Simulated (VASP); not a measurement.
# Ni (Fm-3m) in VASP: further runs, part 2 of 2

VASP 6.6.1. Earlier steps stand in the parts before.

## Step 3: Single point, LDA, collinear spin, ferromagnetic start

The input, INCAR:

```
SYSTEM = Ni
ALGO = Normal
EDIFF = 1E-6
ENCUT = 600
GGA = CA
GGA_COMPAT = .False.
ISIF = 2
ISMEAR = -1
ISPIN = 2
LASPH = .True.
LCHARG = .True.
LELF = .True.
LMAXMIX = 4
LORBIT = 11
LREAL = .False.
LVHAR = .True.
LWAVE = .False.
MAGMOM = 2
NBANDS = 15
NELM = 200
PREC = Accurate
SIGMA = 0.01
```

The input, KPOINTS:

```
k-points
0
Gamma
  13 13 13
  0 0 0
```

The input, POSCAR:

```
Ni
1.0
    0.0000000000      1.7728000000      1.7728000000
    1.7728000000      0.0000000000      1.7728000000
    1.7728000000      1.7728000000      0.0000000000
Ni
1
Direct
    0.0000000000      0.0000000000      0.0000000000
```

Potentials or basis: VASP PAW LDA potentials, release 64 (Ni).

Run with:

```console
$ cat potpaw_LDA.64/Ni/POTCAR > POTCAR
$ mpirun -np 1 vasp_std > vasp.out
```

OUTCAR:

```text
SYSTEM = Ni
   EDIFF = 1E-6
   ENCUT = 600
   GGA = CA
   ISIF = 2
   ISMEAR = -1
   ISPIN = 2
   LASPH = .True.
   LORBIT = 11
   LREAL = .False.
   NELM = 200
   PREC = Accurate

 ion  position               nearest neighbor table
   1  0.000  0.000  0.000-

  LATTYP: Found a face centered cubic cell.
 ALAT       =     3.5456000000

  Lattice vectors:

 A1 = (   0.0000000000,   1.7728000000,   1.7728000000)
 A2 = (   1.7728000000,   0.0000000000,   1.7728000000)
 A3 = (   1.7728000000,   1.7728000000,   0.0000000000)

Analysis of symmetry for initial positions (statically):
=====================================================================
 Subroutine PRICEL returns:
 Original cell was already a primitive cell.

 Routine SETGRP: Setting up the symmetry group for a
 face centered cubic supercell.

 Subroutine GETGRP returns: Found 48 space group operations
 (whereof 48 operations were pure point group operations)
 out of a pool of 48 trial point group operations.

The static configuration has the point symmetry O_h .

Analysis of symmetry for dynamics (positions and initial velocities):
=====================================================================
 Subroutine PRICEL returns:
 Original cell was already a primitive cell.

 Routine SETGRP: Setting up the symmetry group for a
 face centered cubic supercell.

 Subroutine GETGRP returns: Found 48 space group operations
 (whereof 48 operations were pure point group operations)
 out of a pool of 48 trial point group operations.

The dynamic configuration has the point symmetry O_h .

Analysis of structural, dynamic, and magnetic symmetry:
=====================================================================
 Subroutine PRICEL returns:
 Original cell was already a primitive cell.

 Routine SETGRP: Setting up the symmetry group for a
 face centered cubic supercell.

 Subroutine GETGRP returns: Found 48 space group operations
 (whereof 48 operations were pure point group operations)
 out of a pool of 48 trial point group operations.

The overall configuration has the point symmetry O_h .

 Subroutine INISYM returns: Found 48 space group operations
 (whereof 48 operations are pure point group operations),
 and found     1 'primitive' translations

----------------------------------------------------------------------------------------

                                     Primitive cell

  volume of cell :      11.1432

  direct lattice vectors                    reciprocal lattice vectors
     0.000000000  1.772800000  1.772800000    -0.282039711  0.282039711  0.282039711
     1.772800000  0.000000000  1.772800000     0.282039711 -0.282039711  0.282039711
     1.772800000  1.772800000  0.000000000     0.282039711  0.282039711 -0.282039711

  length of vectors
     2.507117803  2.507117803  2.507117803     0.488507110  0.488507110  0.488507110

  position of ions in fractional coordinates (direct lattice)
     0.000000000  0.000000000  0.000000000

  ion indices of the primitive-cell ions
   primitive index   ion index
                 1           1

----------------------------------------------------------------------------------------

 KPOINTS: k-points

Automatic generation of k-mesh.
 Grid dimensions read from file:
 generate k-points for:   13   13   13

 Generating k-lattice:

  Cartesian coordinates                     Fractional coordinates (reciprocal lattice)
[... 63 lines left out ...]
   NSW    =      0    number of steps for IOM
   IBRION =     -1    ionic relax: 0-MD 1-quasi-New 2-CG
   NFREE  =      0    steps in history (QN), initial steepest desc. (CG)
   ISIF   =      2    stress and relaxation
   ISYM   =      2    0-nonsym 1-usesym 2-fastsym
   POTIM  = 0.5000    time-step for ionic-motion
   TEBEG  =    0.0;   TEEND  =   0.0 temperature during run
   PSTRESS=    0.0 pullay stress
   NELECT =      10.0000    total number of electrons
   NUPDOWN=      -1.0000    fix difference up-down
   EMIN   =  10.00;   EMAX   =-10.00  energy-range for DOS
   EFERMI =   0.00;   METHOD = LEGACY
   ISMEAR =    -1;   SIGMA  =   0.01  broadening in eV -4-tet -1-fermi 0-gaus
   EFERMI_NEDOS =   21; number of points for ismear=-14 and -15
   IALGO  =     38    algorithm
   IMIX   =      4    mixing-type and parameters
     AMIX     =   0.40;   BMIX     =  1.00
     AMIX_MAG =   1.60;   BMIX_MAG =  1.00
  volume/ion in A,a.u.               =      11.14        75.20
  Fermi-wavevector in a.u.,A,eV,Ry     =   1.579083  2.984035 33.926190  2.493505
  Thomas-Fermi vector in A             =   2.679517
   LORBIT       =     11    0 simple, 1 ext, 2 COOP (PROOUT), +10 PAW based schemes
   GGA     = CA    functional components
   LHFCALC =     F    Hartree Fock is set to
   AEXX    =    0.0000 exact exchange contribution
   IVDW    =     0    specifies the selected vdW correction
   LEPSILON=     F    determine dielectric tensor
   LRPA    =     F    only Hartree local field effects (RPA)
 spin polarized calculation
  energy-cutoff  :      600.00
  volume of cell :       11.14
 maximum number of plane-waves:       381
   NGX =  9   NGY =  9   NGZ =  9

 number of electron      10.0000008 magnetization       0.6129902

 Free energy of the ion-electron system (eV)
  ---------------------------------------------------
  ext. energy  EPLUGINS =         0.00000000
  ---------------------------------------------------
  free energy    TOTEN  =        -6.50207405 eV

  energy without entropy =       -6.50147858  energy(sigma->0) =       -6.50177632

 E-fermi :   8.6928     XC(G=0): -13.4709

 val. band max:        8.6912488647   @ k =   0.3846   0.3846   0.0000
 cond. band min:       8.7072935288   @ k =   0.3846   0.3846   0.0000
 fundamental gap:      0.0160446641
 Fermi energy:         8.6928030103

 spin component 1

 k-point     1 :       0.0000    0.0000    0.0000
  band No.  band energies     occupation
      1      -0.1302      1.00000
      2       6.3950      1.00000
      3       6.3950      1.00000
      4       6.3950      1.00000
      5       7.5107      1.00000
      6       7.5107      1.00000
      7      32.2722      0.00000
      8      35.8322      0.00000
      9      35.8322      0.00000
     10      35.8322      0.00000
     11      38.7225      0.00000
     12      38.7225      0.00000
     13      38.7225      0.00000
     14      41.9681      0.00000
[... 403 lines left out ...]
      4       6.7791      1.00000
      5       8.1939      1.00000
      6       9.5566      0.00000
      7      16.4375      0.00000
      8      27.2630      0.00000
      9      28.7603      0.00000
     10      30.9530      0.00000
     11      40.8552      0.00000
     12      40.9916      0.00000
     13      43.8442      0.00000
     14      47.1022      0.00000
     15      54.6514      0.00000

 [... further k-points ...]

 spin component 2

 k-point     1 :       0.0000    0.0000    0.0000
  band No.  band energies     occupation
      1      -0.0897      1.00000
      2       7.0212      1.00000
      3       7.0212      1.00000
      4       7.0212      1.00000
      5       8.0841      1.00000
      6       8.0841      1.00000
      7      32.2520      0.00000
      8      35.8835      0.00000
      9      35.8835      0.00000
     10      35.8835      0.00000
     11      38.8854      0.00000
     12      38.8854      0.00000
     13      38.8854      0.00000
     14      41.9408      0.00000
[... 403 lines left out ...]
      4       7.3583      1.00000
      5       8.8527      0.00000
      6       9.9871      0.00000
      7      16.7002      0.00000
      8      27.3706      0.00000
      9      28.8808      0.00000
     10      31.0552      0.00000
     11      40.9163      0.00000
     12      41.0879      0.00000
     13      43.9438      0.00000
     14      47.3059      0.00000
     15      55.9137      0.00000

 [... further k-points ...]
[... 5 lines left out ...]
  --------------------------------------------------------------------------------------
  -------------------------------------------------------------------------------------
  Total       -1.4482380     -1.4482380     -1.4482380      0.0000000      0.0000000      0.0000000
  in kB     -208.2290437   -208.2290437   -208.2290437      0.0000000      0.0000000      0.0000000
  external PRESSURE =    -208.2290437 kB  Pullay stress =       0.0000000 kB

 VOLUME and BASIS-vectors are now :
 -----------------------------------------------------------------------------
  energy-cutoff  :      600.00
  volume of cell :       11.14
      direct lattice vectors                 reciprocal lattice vectors
     0.000000000  1.772800000  1.772800000    -0.282039711  0.282039711  0.282039711
     1.772800000  0.000000000  1.772800000     0.282039711 -0.282039711  0.282039711
     1.772800000  1.772800000  0.000000000     0.282039711  0.282039711 -0.282039711

 POSITION                                       TOTAL-FORCE (eV/Angst)
 -----------------------------------------------------------------------------------
      0.00000      0.00000      0.00000        -0.000000      0.000000      0.000000
 -----------------------------------------------------------------------------------
    total drift:                                0.000000      0.000000      0.000000

  FREE ENERGIE OF THE ION-ELECTRON SYSTEM (eV)
  ---------------------------------------------------
  free  energy   TOTEN  =        -6.5020740505 eV

  energy  without entropy=       -6.5014785840  energy(sigma->0) =       -6.50177632

 total charge

# of ion       s       p       d       tot
------------------------------------------
    1        0.489   0.475   8.316   9.279

 magnetization (x)

# of ion       s       p       d       tot
------------------------------------------
    1       -0.004  -0.018   0.642   0.619
```

OSZICAR:

```text
N       E                     dE             d eps       ncg     rms          rms(c)
DAV:   1     0.358298427400E+02    0.35830E+02   -0.50060E+03  5293   0.103E+03
DAV:   2    -0.571243500384E+01   -0.41542E+02   -0.38390E+02  5691   0.176E+02
DAV:   3    -0.745058292232E+01   -0.17381E+01   -0.17232E+01  6139   0.345E+01
DAV:   4    -0.746194058303E+01   -0.11358E-01   -0.11355E-01  6105   0.267E+00
DAV:   5    -0.746209213103E+01   -0.15155E-03   -0.15155E-03  6251   0.281E-01    0.111E+01
DAV:   6    -0.696500299783E+01    0.49709E+00   -0.14888E+01  7294   0.447E+01    0.682E+00
DAV:   7    -0.651899522784E+01    0.44601E+00   -0.31524E+00  6818   0.179E+01    0.164E+00
DAV:   8    -0.650664777820E+01    0.12347E-01   -0.23495E-02  5814   0.956E-01    0.879E-01
DAV:   9    -0.650330579075E+01    0.33420E-02   -0.17771E-03  8162   0.236E-01    0.333E-01
DAV:  10    -0.650207736245E+01    0.12284E-02   -0.16739E-03  8091   0.218E-01    0.371E-02
DAV:  11    -0.650207626705E+01    0.10954E-05   -0.13816E-05  6333   0.350E-02    0.255E-02
DAV:  12    -0.650207457711E+01    0.16899E-05   -0.42688E-06  5687   0.143E-02    0.136E-02
DAV:  13    -0.650207405048E+01    0.52663E-06   -0.31412E-06  5042   0.100E-02
   1 F= -.65020741E+01 E0= -.65017763E+01  d E =-.595466E-03  mag=     0.6131
```

It took 22 s on 1 thread of Intel Xeon 8481C, shared host; peak memory 0.14 GiB.

What came out:

| Item | Value |
| --- | --- |
| Free energy | -6.5021 eV |
| Pressure | -20.8 GPa |
| Net moment | 0.61 μB per cell |
| Site moments | Ni +0.62 μB |
| Valence electrons inside the program's atomic spheres | Ni 9.28 |

Caveat: the cell stands under tension.
